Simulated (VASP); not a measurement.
# Ge4P (I-43m) in VASP: relaxation of cell and atoms with PBE

Aim: the relaxation of cell and atoms of Ge4P with PBE.

All numbers are computed with VASP 6.6.1; they aren't measurements. Logs are shortened: lines on timing, memory, paths and dates and some standing lists are left out, and cuts for length are marked.

## 1. The cell of the first run

Symmetry: I-43m, No. 217, cubic system. The conventional cell has a = 6.052 Å, b = 6.052 Å, c = 6.052 Å, α = 90.00°, β = 90.00°, γ = 90.00°. Ge (site symmetry 3m) has 2 P at 2.43 to 2.81 Å and 6 Ge at 3.04 Å within 3.2 Å. P (site symmetry -43m) has 8 Ge at 2.43 to 2.81 Å within 3.2 Å.

The cell was generated, and may not be a known phase.

## 2. Relaxation of cell and atoms, PBE

The input, INCAR:

```
SYSTEM = Ge4P
ALGO = Normal ; EDIFF = 1E-7
EDIFFG = -0.01 ; ENCUT = 600
GGA = PE ; IBRION = 2
ISIF = 3 ; ISMEAR = 0
LASPH = .True. ; LCHARG = .False.
LREAL = .False. ; LWAVE = .False.
NELM = 80 ; NSW = 100
PREC = Accurate ; SIGMA = 0.1
```

The input, KPOINTS:

```
k-points
0
Gamma
  10 10 10
  0 0 0
```

The input, POSCAR:

```
Ge4P
1.0
   -3.0259153919      3.0259153919      3.0259153919
    3.0259153919     -3.0259153919      3.0259153919
    3.0259153919      3.0259153919     -3.0259153919
Ge P
4 1
Direct
    0.4645326811      0.4645326811      0.4645326811
    0.0000000000      0.0000000000      0.5354673189
    0.0000000000      0.5354673189      0.0000000000
    0.5354673189      0.0000000000      0.0000000000
    0.0000000000      0.0000000000      0.0000000000
```

Potentials or basis: VASP PAW PBE potentials, release 64 (Ge_d, P).

Started as:

```console
> cat potpaw_PBE.64/Ge_d/POTCAR potpaw_PBE.64/P/POTCAR > POTCAR
> mpirun -np 1 vasp_std > vasp.out
```

OUTCAR:

```text
SYSTEM = Ge4P
   EDIFF = 1E-7
   EDIFFG = -0.01
   ENCUT = 600
   GGA = PE
   IBRION = 2
   ISIF = 3
   ISMEAR = 0
   LASPH = .True.
   LREAL = .False.
   NELM = 80
   NSW = 100
   PREC = Accurate

 ion  position               nearest neighbor table
   1  0.465  0.465  0.465-   5 2.43   5 2.81
   2  0.000  0.000  0.535-   5 2.43   5 2.81
   3  0.000  0.535  0.000-   5 2.43   5 2.81
   4  0.535  0.000  0.000-   5 2.43   5 2.81
   5  0.000  0.000  0.000-   1 2.43   2 2.43   3 2.43   4 2.43   3 2.81   2 2.81   4 2.81   1 2.81

  LATTYP: Found a body centered cubic cell.
 ALAT       =     6.0518307838

  Lattice vectors:

 A1 = (  -3.0259153919,   3.0259153919,   3.0259153919)
 A2 = (   3.0259153919,  -3.0259153919,   3.0259153919)
 A3 = (   3.0259153919,   3.0259153919,  -3.0259153919)

Analysis of symmetry for initial positions (statically):
=====================================================================
 Subroutine PRICEL returns:
 Original cell was already a primitive cell.

 Routine SETGRP: Setting up the symmetry group for a
 body centered cubic supercell.

 Subroutine GETGRP returns: Found 24 space group operations
 (whereof 24 operations were pure point group operations)
 out of a pool of 48 trial point group operations.

The static configuration has the point symmetry T_d .

Analysis of symmetry for dynamics (positions and initial velocities):
=====================================================================
 Subroutine PRICEL returns:
 Original cell was already a primitive cell.

 Routine SETGRP: Setting up the symmetry group for a
 body centered cubic supercell.

 Subroutine GETGRP returns: Found 24 space group operations
 (whereof 24 operations were pure point group operations)
 out of a pool of 48 trial point group operations.

The dynamic configuration has the point symmetry T_d .

 Subroutine INISYM returns: Found 24 space group operations
 (whereof 24 operations are pure point group operations),
 and found     1 'primitive' translations

----------------------------------------------------------------------------------------

                                     Primitive cell

  volume of cell :     110.8231

  direct lattice vectors                    reciprocal lattice vectors
    -3.025915392  3.025915392  3.025915392     0.000000000  0.165239253  0.165239253
     3.025915392 -3.025915392  3.025915392     0.165239253  0.000000000  0.165239253
[... 99 lines left out ...]
   POTIM  = 0.5000    time-step for ionic-motion
   TEBEG  =    0.0;   TEEND  =   0.0 temperature during run
   PSTRESS=    0.0 pullay stress
   NELECT =      61.0000    total number of electrons
   NUPDOWN=      -1.0000    fix difference up-down
   EMIN   =  10.00;   EMAX   =-10.00  energy-range for DOS
   EFERMI =   0.00;   METHOD = LEGACY
   ISMEAR =     0;   SIGMA  =   0.10  broadening in eV -4-tet -1-fermi 0-gaus
   EFERMI_NEDOS =   21; number of points for ismear=-14 and -15
   IALGO  =     38    algorithm
   IMIX   =      4    mixing-type and parameters
     AMIX     =   0.40;   BMIX     =  1.00
     AMIX_MAG =   1.60;   BMIX_MAG =  1.00
  volume/ion in A,a.u.               =      22.16       149.57
  Fermi-wavevector in a.u.,A,eV,Ry     =   1.341656  2.535363 24.491060  1.800042
  Thomas-Fermi vector in A             =   2.469873
   LORBIT       =      0    0 simple, 1 ext, 2 COOP (PROOUT), +10 PAW based schemes
   GGA     = PE    functional components
   LHFCALC =     F    Hartree Fock is set to
   AEXX    =    0.0000 exact exchange contribution
   IVDW    =     0    specifies the selected vdW correction
   LEPSILON=     F    determine dielectric tensor
   LRPA    =     F    only Hartree local field effects (RPA)
 conjugate gradient relaxation of ions
 non-spin polarized calculation
 Gauss-broadening in eV      SIGMA  =   0.10
  energy-cutoff  :      600.00
  volume of cell :      110.82
 maximum number of plane-waves:      3781
 NGX is ok and might be reduce to    42

--------------------------------------- Ionic step        1  -------------------------------------------

 number of electron      61.0000012 magnetization

 Free energy of the ion-electron system (eV)
  ---------------------------------------------------
  ext. energy  EPLUGINS =         0.00000000
  ---------------------------------------------------
  free energy    TOTEN  =       -21.04532446 eV

  energy without entropy =      -21.02875397  energy(sigma->0) =      -21.03703921

------------------------ aborting loop because EDIFF is reached ----------------------------------------

  FORCE on cell =-STRESS in cart. coord.  units (eV):
  Direction    XX          YY          ZZ          XY          YZ          ZX
  --------------------------------------------------------------------------------------
  -------------------------------------------------------------------------------------
  Total       -0.4687019     -0.4687019     -0.4687019     -0.0000000      0.0000000     -0.0000000
  in kB       -6.7760560     -6.7760560     -6.7760560     -0.0000000      0.0000000     -0.0000000
  external PRESSURE =      -6.7760560 kB  Pullay stress =       0.0000000 kB
[... 260 lines left out ...]
--------------------------------------- Ionic step        8  -------------------------------------------

 number of electron      60.9999961 magnetization

 Free energy of the ion-electron system (eV)
  ---------------------------------------------------
  ext. energy  EPLUGINS =         0.00000000
  ---------------------------------------------------
  free energy    TOTEN  =       -21.08186502 eV

  energy without entropy =      -21.06341857  energy(sigma->0) =      -21.07264179

 E-fermi :   5.2559     XC(G=0): -10.2829

 val. band max:        5.2367851104   @ k =   0.3000   0.2000   0.1000
 cond. band min:       5.2597544405   @ k =   0.3000   0.2000   0.2000
 fundamental gap:      0.0229693301
 Fermi energy:         5.2559438558

 k-point     1 :       0.0000    0.0000    0.0000
  band No.  band energies     occupation
      1     -19.4030      2.00000
      2     -19.4030      2.00000
      3     -19.4029      2.00000
      4     -19.3575      2.00000
      5     -19.3575      2.00000
      6     -19.3575      2.00000
[... 925 lines left out ...]
     35       9.4995      0.00000
     36       9.7484      0.00000

 [... further k-points ...]

------------------------ aborting loop because EDIFF is reached ----------------------------------------

  FORCE on cell =-STRESS in cart. coord.  units (eV):
  Direction    XX          YY          ZZ          XY          YZ          ZX
  --------------------------------------------------------------------------------------
  -------------------------------------------------------------------------------------
  Total       -0.0012755     -0.0012755     -0.0012755      0.0000000      0.0000000     -0.0000000
  in kB       -0.0190814     -0.0190814     -0.0190814      0.0000000      0.0000000     -0.0000000
  external PRESSURE =      -0.0190814 kB  Pullay stress =       0.0000000 kB
[... 20 lines left out ...]
  FREE ENERGIE OF THE ION-ELECTRON SYSTEM (eV)
  ---------------------------------------------------
  free  energy   TOTEN  =       -21.0818650185 eV

  energy  without entropy=      -21.0634185683  energy(sigma->0) =      -21.07264179

 reached required accuracy - stopping structural energy minimisation
```

OSZICAR:

```text
N       E                     dE             d eps       ncg     rms          rms(c)
DAV:   1     0.608040094831E+03    0.60804E+03   -0.32478E+04  3784   0.466E+03
DAV:   2     0.877306919677E+02   -0.52031E+03   -0.51034E+03  3384   0.958E+02
DAV:   3    -0.142743638798E+02   -0.10201E+03   -0.99464E+02  3780   0.233E+02
DAV:   4    -0.211179373328E+02   -0.68436E+01   -0.67019E+01  3964   0.644E+01
[... 76 lines left out ...]
DAV:   4    -0.210818716661E+02    0.12704E-03   -0.46784E-04  3568   0.317E-01    0.210E-02
DAV:   5    -0.210818664403E+02    0.52258E-05   -0.25182E-05  4748   0.427E-02    0.117E-02
DAV:   6    -0.210818654725E+02    0.96780E-06   -0.18895E-06  4440   0.179E-02    0.396E-03
DAV:   7    -0.210818650340E+02    0.43844E-06   -0.38986E-07  2676   0.595E-03    0.150E-03
DAV:   8    -0.210818650185E+02    0.15503E-07   -0.50227E-08  1844   0.252E-03
   8 F= -.21081865E+02 E0= -.21072642E+02  d E =-.233116E-03
```

CONTCAR:

```text
Ge4P
   1.00000000000000
    -2.9915980666541522    2.9915980666541522    2.9915980666541522
     2.9915980666541522   -2.9915980666541522    2.9915980666541522
     2.9915980666541522    2.9915980666541522   -2.9915980666541522
  Ge              P
     4     1
Direct
     0.4897244438872335    0.4897244438872335    0.4897244438872335
     0.0000000000000000    0.0000000000000000    0.5102755561127665
     0.0000000000000000    0.5102755561127665    0.0000000000000000
     0.5102755561127665    0.0000000000000000    0.0000000000000000
     0.0000000000000000    0.0000000000000000    0.0000000000000000

  0.00000000E+00  0.00000000E+00  0.00000000E+00
  0.00000000E+00  0.00000000E+00  0.00000000E+00
  0.00000000E+00  0.00000000E+00  0.00000000E+00
  0.00000000E+00  0.00000000E+00  0.00000000E+00
  0.00000000E+00  0.00000000E+00  0.00000000E+00
```

Wall time 17 min (1 thread of Intel Xeon Platinum 8259CL at 2.50GHz (Skylake/Cascade Lake), shared host); peak memory 0.38 GiB.

What came out:

```yaml
Free_energy: -21.0819 eV
Relaxed_volume: 21.42 Å³/atom
Relaxed_cell: a = 5.182 Å, b = 5.182 Å, c = 5.182 Å, α = 109.47°, β = 109.47°, γ = 109.47°
Space_group_after_relaxing_to_0.1_Å: I-43m (No. 217)
Energy_gained_by_relaxing: 7.3 meV/atom
Ionic_steps: 8
Pressure_after_relaxing: 0.0 GPa
Band_gap_on_the_k_mesh: zero (an odd number of electrons rules out a gap without spin polarisation)
```

The path:
| step | energy change (eV) | largest force (eV/Å) | pressure (GPa) | volume (Å³) |
| --- | --- | --- | --- | --- |
| 1 | 0.0000 | 0.1643 | -0.68 | 110.82 |
| 2 | -0.0089 | 0.1687 | -0.08 | 109.33 |
| 3 | -0.0122 | 0.1721 | 0.58 | 107.78 |
| 4 | -0.0189 | 0.1348 | 0.44 | 107.75 |
| 5 | -0.0310 | 0.0564 | 0.14 | 107.67 |
| 6 | -0.0363 | 0.0018 | -0.18 | 107.50 |
| 7 | -0.0363 | 0.0019 | 0.18 | 106.70 |
| 8 | -0.0365 | 0.0004 | 0.00 | 107.10 |

Final structure:
```xyz
5
Lattice="-2.9916 2.9916 2.9916 2.9916 -2.9916 2.9916 2.9916 2.9916 -2.9916" Properties=species:S:1:pos:R:3 pbc="T T T"
Ge    1.4651    1.4651    1.4651
Ge    1.5265    1.5265   -1.5265
Ge    1.5265   -1.5265    1.5265
Ge   -1.5265    1.5265    1.5265
P     0.0000    0.0000    0.0000
```

Levels at points of the mesh, in eV from the Fermi level:
```tsv
k point	band 26	band 27	band 28	band 29	band 30	band 31	band 32	band 33	band 34	band 35
(0.00, 0.00, 0.00)	-5.57	-5.57	-5.57	-2.05	-2.05	-2.05	2.72	2.72	3.31	3.31
(0.50, 0.00, 0.00)	-5.47	-1.63	-1.34	-0.79	-0.28	-0.20	0.66	0.81	1.73	2.04
(0.50, 0.50, 0.50)	-4.43	-3.41	-0.88	-0.88	-0.88	0.27	0.27	0.27	2.12	5.35
```

Caveat: an odd number of electrons without spin polarisation forces a metal; a magnetic or distorted state may lie lower.

The gap in the log of VASP goes by the Fermi energy; the results here count the filled bands.